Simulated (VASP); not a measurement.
Wanted: the native input for a VASP 6.6.1 run.

| Property | Result |
| --- | --- |
| Task | single point |
| Functional | PBE |
| Potentials or basis | VASP PAW PBE potentials, release 64 (Li_sv, Ge_d, N) |
| Cutoff | 750 eV |
| k mesh | 5 × 5 × 3 |
| Occupations | gaussian, width 0.15 eV |
| Spin | no spin polarisation |
| Dipole correction | no |
| Further INCAR settings | ALGO = Normal; EDIFF = 1e-06; NBANDS = 18 |

The structure of LiGeN lies in POSCAR:

```
LiGeN
1.0
    3.5073866755      0.0000000000      0.0000000000
    0.0000000000      3.5073866755      0.0000000000
    0.0000000000      0.0000000000      3.4460365751
Li Ge N
1 1 1
Direct
    0.0000000000      0.0000000000      0.0000000000
    0.5000000000      0.5000000000      0.0000000000
    0.0000000000      0.0000000000      0.5000000000
```

The cell was generated, and may not be a known phase.

One way to write it, as run:

INCAR

```
SYSTEM = LiGeN
  PREC = Accurate
  ENCUT = 750
  EDIFF = 1E-6
  ISMEAR = 0
  SIGMA = 0.15
  LREAL = .False.
  LASPH = .True.
  NELM = 120
  ALGO = Normal
  ISIF = 2
  LWAVE = .False.
  LCHARG = .True.
  GGA = PE
  LELF = .True.
  LVHAR = .True.
  NBANDS = 18
  GGA_COMPAT = .False.
```

KPOINTS

```
regular mesh
0
Gamma
  5 5 3
  0 0 0
```

Potentials or basis: VASP PAW PBE potentials, release 64 (Li_sv, Ge_d, N).

Launch:

```sh
$ cat potpaw_PBE.64/Li_sv/POTCAR potpaw_PBE.64/Ge_d/POTCAR potpaw_PBE.64/N/POTCAR > POTCAR
$ mpirun -np 1 vasp_std > vasp.out
```

Results of the run:

```yaml
Pressure: 0.0 GPa
Band_gap_on_the_k_mesh: 0.24 eV (least direct gap 1.08 eV)
```

Caveat: the k points lie up to 0.61 Å⁻¹ apart.

Wall time 14 s on 1 thread of Intel Xeon 8481C, with other jobs on the host, peak memory 0.18 GiB.
